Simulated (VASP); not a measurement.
Zn2Cd4Hg, 7 atoms in the cell. The structure is hexagonal, space group P6/mmm (No. 191). Conventional cell: a = 5.890 Å, b = 5.890 Å, c = 5.608 Å, α = 90.00°, β = 90.00°, γ = 120.00°. Zn (site symmetry -6m2) has 12 Cd at 3.28 to 4.41 Å and 3 Zn at 3.40 Å and 3 Hg at 3.40 Å within 4.5 Å. Cd (site symmetry mmm) has 6 Cd at 2.94 Å and 4 Zn at 3.28 Å within 3.9 Å. Within 3.7 Å of Cd (site symmetry 6/mmm) lie 2 Hg at 2.80 Å and 6 Cd at 2.94 Å. Hg (site symmetry 6/mmm) has 2 Cd at 2.80 Å and 6 Zn at 3.40 Å within 3.7 Å. 

- Program: VASP 6.6.1
- Task: single point
- Functional: PBE
- Potentials or basis: VASP PAW PBE potentials, release 64 (Zn, Cd, Hg)
- Cutoff: 520 eV
- k mesh: 6 × 6 × 8
- Occupations: gaussian, width 0.1 eV
- Spin: no spin polarisation
- Dipole correction: no
- Further INCAR settings: ALGO = Fast; EDIFF = 1e-06; NBANDS = 51

Potentials or basis: VASP PAW PBE potentials, release 64 (Zn, Cd, Hg).

Launch:

```console
$ cat potpaw_PBE.64/Zn/POTCAR potpaw_PBE.64/Cd/POTCAR potpaw_PBE.64/Hg/POTCAR > POTCAR
$ mpirun -np 1 vasp_std > vasp.out
```

Hardware: 1 thread of Intel(R) Xeon(R) Processor (Emerald Rapids) (shared host).

Problem. How long does it take, and how much memory?

Solution. Wall time 4.5 min on 1 thread of Intel(R) Xeon(R) Processor (Emerald Rapids), with other jobs on the host, peak memory 0.47 GiB. Counts: scf iterations 13, k points 35.
